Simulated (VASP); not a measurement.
Crystal: Al5GaP6.

```
CELL_PARAMETERS angstrom
6.73217 0.00000 0.00000
-3.36608 5.83023 0.00000
0.00000 0.00000 6.38588
ATOMIC_POSITIONS crystal
Al 0.33353 0.33353 0.99987
Al 0.00000 0.66647 0.99987
Al 0.66647 0.00000 0.99987
Al 0.66667 0.33333 0.50007
Al 0.33333 0.66667 0.50007
Ga 0.00000 0.00000 0.50125
P 0.33370 0.33370 0.37450
P 0.00000 0.66630 0.37450
P 0.66630 0.00000 0.37450
P 0.66667 0.33333 0.87456
P 0.33333 0.66667 0.87456
P 0.00000 0.00000 0.87636
```

Base run:

| Quantity | Value |
| --- | --- |
| Program | VASP 6.6.1 |
| Functional | r2SCAN |
| Potentials or basis | VASP PAW PBE potentials, release 64 (Al, Ga_d, P) |
| Cutoff | 550 eV |
| k mesh | 6 × 6 × 4 |
| Occupations | gaussian, width 0.02 eV |
| Spin | no spin polarisation |

Its results: band gap on the k mesh 2.06 eV (least direct gap 2.57 eV); pressure -1.8 GPa; largest force 0.042 eV/Å.

**Question.** The run is repeated on the same cell with these changes: functional from r2SCAN to LDA; potentials or basis from VASP PAW PBE potentials, release 64 (Al, Ga_d, P) to VASP PAW LDA potentials, release 64 (Al, Ga_d, P); cutoff from 550 eV to 500 eV. What comes out?

**Answer.** Band gap on the k mesh 1.58 eV (least direct gap 1.97 eV); pressure -3.6 GPa; largest force 0.111 eV/Å.

Caveats: the PAW data sets were made with another functional, which shifts forces and pressure a little (at least some runs); the cell stands under tension (at least some runs).

A k mesh can miss the band edges.

Wall-clock times with 12 atoms in the input: LDA single point, 6.9 min; r2SCAN single point, 33 min. They ran on one MPI rank of virtual AMD Turin. Launch command: `mpirun -np 1 vasp_std > vasp.out`. The times give a sense of scale, and aren't a controlled comparison. The hosts were shared, so the times are rough.
